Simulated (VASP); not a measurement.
BaTe: single point with PBEsol

The system is BaTe.

```
Ba Te
1.0
     4.09197    0.00000    0.00000
     0.00000    4.09197    0.00000
     0.00000    0.00000    3.92147
Ba Te
1 1
Direct
  0.00000 0.00000 0.00000
  0.50000 0.50000 0.50000
```

This cell differs from its parent crystal: strain -0.040 along x and y, -0.080 along z.

```
Program             : VASP 6.6.1
Task                : single point
Functional          : PBEsol
Potentials or basis : VASP PAW PBE potentials, release 64 (Ba_sv, Te)
Cutoff              : 520 eV
k mesh              : 6 × 6 × 6
Occupations         : gaussian, width 0.05 eV
Spin                : no spin polarisation
```

| Quantity | Value |
| --- | --- |
| Pressure | 5.0 GPa |
| Band gap on the k mesh | zero (bands 8 and 9 overlap by 0.07 eV) |

Stress tensor (GPa, compression positive):
```
3.87 0.00 0.00
0.00 3.87 0.00
0.00 0.00 7.23
```

Levels at points of the mesh, in eV from the Fermi level:
| k point | band 6 | band 7 | band 8 | band 9 | band 10 | band 11 |
| --- | --- | --- | --- | --- | --- | --- |
| (0.00, 0.00, 0.00) | -0.72 | -0.72 | -0.30 | -0.03 | 0.04 | 3.02 |
| (0.50, 0.00, 0.00) | -4.28 | -1.60 | -1.04 | 0.92 | 4.33 | 5.14 |
| (0.50, 0.50, 0.00) | -2.50 | -2.50 | 0.05 | 0.38 | 2.80 | 2.91 |
| (0.00, 0.00, 0.50) | -4.31 | -1.49 | -1.49 | 1.09 | 4.27 | 5.02 |
| (0.50, 0.00, 0.50) | -2.64 | -2.43 | -0.34 | 0.52 | 2.25 | 2.35 |
| (0.50, 0.50, 0.50) | -3.94 | -3.88 | -3.88 | 4.94 | 4.94 | 5.29 |

It took 23 s on 1 thread of Intel(R) Xeon(R) Platinum 8488C (Sapphire Rapids), on a shared host, peak memory 0.19 GiB.

Caveat: the cell differs from its parent crystal (strain -0.040 along x and y, -0.080 along z); the cell stands under pressure; semilocal functionals underestimate gaps, and a narrow one can read as zero; the PAW data sets were made with another functional, which shifts forces and pressure a little; spin-orbit coupling is left out, which moves the levels of the heavy elements.
